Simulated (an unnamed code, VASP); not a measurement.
**Sc2BeTe4 in VASP and in the unnamed code**

```
CELL_PARAMETERS angstrom
4.45481 0.00000 0.00000
-2.22740 3.85798 0.00000
0.00000 0.00000 13.44422
ATOMIC_POSITIONS crystal
Sc 0.33333 0.66667 0.50000
Sc 0.33333 0.66667 0.00000
Be 0.66667 0.33333 0.50000
Te 0.66667 0.33333 0.11313
Te 0.66667 0.33333 0.88687
Te 0.33333 0.66667 0.30322
Te 0.33333 0.66667 0.69678
```

Alike in both runs: functional PBE; k mesh 12 × 12 × 4; occupations gaussian, width 0.1 eV; no spin polarisation.

The unnamed code relaxed the structure, and its values are those at the end. VASP's run is a single point on that final structure, the one shown.

|  | VASP | unnamed code |
| --- | --- | --- |
| version | VASP 6.6.1 | unnamed code |
| potentials or method | VASP PAW PBE potentials, release 64 (Sc_sv, Be, Te) | scalar-relativistic, plane waves, PAW |
| plane-wave cutoff (eV) | 520 | 420 |
| valence electrons in the cell | 48 | 88 |

```csv
,VASP,unnamed code,unnamed code less VASP
gap on the k mesh at the Fermi level (eV),none,none,-
pressure (GPa),0.0,0.0,-0.02
rms of the force components (eV/Å),0.006,0.000,-0.0063
```

A gap of «none» marks a metal or a gap that the smearing closes. VASP's potentials hold 48 valence electrons a cell and the unnamed code's 88, so a difference there can come from the potentials and not from the codes.

Spin-orbit coupling is off throughout.

How long it took:

|  | VASP | unnamed code |
| --- | --- | --- |
| wall time | not given | 6.0 min |
| run on | 1 core | 1 thread |
| processor | virtual AMD Turin | AMD EPYC 7B13 (Zen 3) |
| launch command | `mpirun -np 1 vasp_std > vasp.out` | `dft run input.yaml --threads 1 --pin off --max-ram 2560MiB --backend cpu --events-out ev --progress --plain --runs-dir out` |

Each run was timed once on a host shared with other jobs, which can slow it. The unnamed code's time covers its whole relaxation, of 6 steps. The unnamed code was a development build.
